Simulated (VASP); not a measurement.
Wanted: the native input for a VASP 6.6.1 run.

| Item | Value |
| --- | --- |
| Task | single point |
| Functional | RPBE |
| Potentials or basis | VASP PAW PBE potentials, release 64 (O_h) |
| Cutoff | 1000 eV |
| k mesh | 1 × 1 × 1 |
| Occupations | fermi-dirac, width 0.01 eV |
| Spin | collinear spin, ferromagnetic start |
| Starting moments | [1.0, 1.0] μB |
| Dipole correction | no |
| Further INCAR settings | ALGO = Normal; EDIFF = 1e-06; NBANDS = 17; NELMDL = -8 |

The structure of O2 lies in POSCAR:

```
O
1.0
   12.0000000000      0.0000000000      0.0000000000
    0.0000000000     12.3000000000      0.0000000000
    0.0000000000      0.0000000000     12.6000000000
O
2
Direct
    0.5000000000      0.5000000000      0.4514010062
    0.5000000000      0.5000000000      0.5485989938
```

The input as run:

INCAR

```
SYSTEM = O
PREC = Accurate ; ENCUT = 1000
EDIFF = 1E-6 ; ISMEAR = -1
SIGMA = 0.01 ; LREAL = .FALSE.
LASPH = .TRUE. ; NELM = 200
ALGO = Normal ; ISIF = 2
LWAVE = .FALSE. ; LCHARG = .FALSE.
ISPIN = 2 ; MAGMOM = 1 1
LORBIT = 11 ; GGA = RP
NBANDS = 17 ; GGA_COMPAT = .FALSE.
NELMDL = -8
```

KPOINTS

```
Automatic mesh
0
G
  1 1 1
  0 0 0
```

Potentials or basis: VASP PAW PBE potentials, release 64 (O_h).

Launch:

```bash
$ cat potpaw_PBE.64/O_h/POTCAR > POTCAR
$ mpirun -np 1 vasp_gam > vasp.out
```

It gave:

```json
{
 "Largest force": "0.019 eV/Å",
 "Gap between the frontier levels": "2.38 eV",
 "Net moment": "2.00 μB per cell",
 "Site moments": "O +0.62 μB",
 "Valence electrons inside the program's atomic spheres": "O 3.31"
}
```

Caveat: the PAW data sets were made with another functional, which shifts forces and pressure a little.

Wall time 15 min on 1 thread of Intel(R) Xeon(R) Platinum 8259CL CPU @ 2.50GHz (Skylake/Cascade Lake), with other jobs on the host, peak memory 4.8 GiB.
